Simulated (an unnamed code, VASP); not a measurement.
# Co in VASP and in the unnamed code

Contents of INCAR:

```
  PREC = Accurate
  ENCUT = 690
  EDIFF = 1E-7
  ISMEAR = -1
  SIGMA = 0.1
  LREAL = F
  LASPH = T
  NELM = 200
  ALGO = Normal
  ISIF = 3
  LWAVE = F
  LCHARG = F
  ISPIN = 2
  MAGMOM = 2.5 2.5
  LORBIT = 11
  LMAXMIX = 4
  GGA = RE
  IVDW = 12
  IBRION = 2
  NSW = 80
  EDIFFG = -0.01
  GGA_COMPAT = F
  NELMIN = 4
```

Contents of KPOINTS:

```
regular mesh
0
Gamma
  12 12 7
```

Contents of POSCAR:

```
Co
1.0
    2.5074000000      0.0000000000      0.0000000000
   -1.2537000000      2.1714700000      0.0000000000
    0.0000000000      0.0000000000      4.0699000000
Co
2
Direct
    0.3333333333      0.6666666667      0.2500000000
    0.6666666667      0.3333333333      0.7500000000
```

Input for the unnamed code:

```yaml
crystal:
  lattice:
    - [2.5074, 0.0, 0.0]
    - [-1.2537, 2.17147, 0.0]
    - [0.0, 0.0, 4.0699]
  atoms:
    - { symbol: Co, position: [0.3333333333333333, 0.6666666666666666, 0.25] }
    - { symbol: Co, position: [0.6666666666666666, 0.3333333333333333, 0.75] }
kpoints:
  mp_grid:
    grid: [12, 12, 7]
hamiltonian:
  xc: revpbe
  dispersion: d3bj
magnetization:
  spin_polarized: true
  per_species:
    Co: 2.5
scf:
  occupations:
    method: fermi_dirac
    width: 0.1
relax:
  cell: {}
```

Alike in both runs: task relaxation of cell and atoms; functional revPBE; dispersion D3(BJ); k mesh 12 × 12 × 7; occupations fermi-dirac, width 0.1 eV; collinear spin.

|  | VASP | unnamed code |
| --- | --- | --- |
| version | VASP 6.6.1 | unnamed code |
| potentials or method | VASP PAW PBE potentials, release 64 (Co_sv), cutoff 690 eV | plane waves, PAW |
| valence electrons in the cell | 34 | 34 |

VASP gave:

- net moment per atom (μB): 1.59
- size of the moment on the site where the two differ most (μB): 1.66
- relaxed volume (Å³/atom): 10.42
- relaxed length of the cell vector where the two differ most in proportion (Å): 2.460

Q: Estimate the unnamed code's values.

A: net moment per atom (μB): 1.59; size of the moment on the site where the two differ most (μB): 1.67; relaxed volume (Å³/atom): 10.47; relaxed length of the cell vector where the two differ most in proportion (Å): 2.464.

VASP's potentials were made for PBE, not for revPBE. Site moments also hang on the region over which each program counts them.
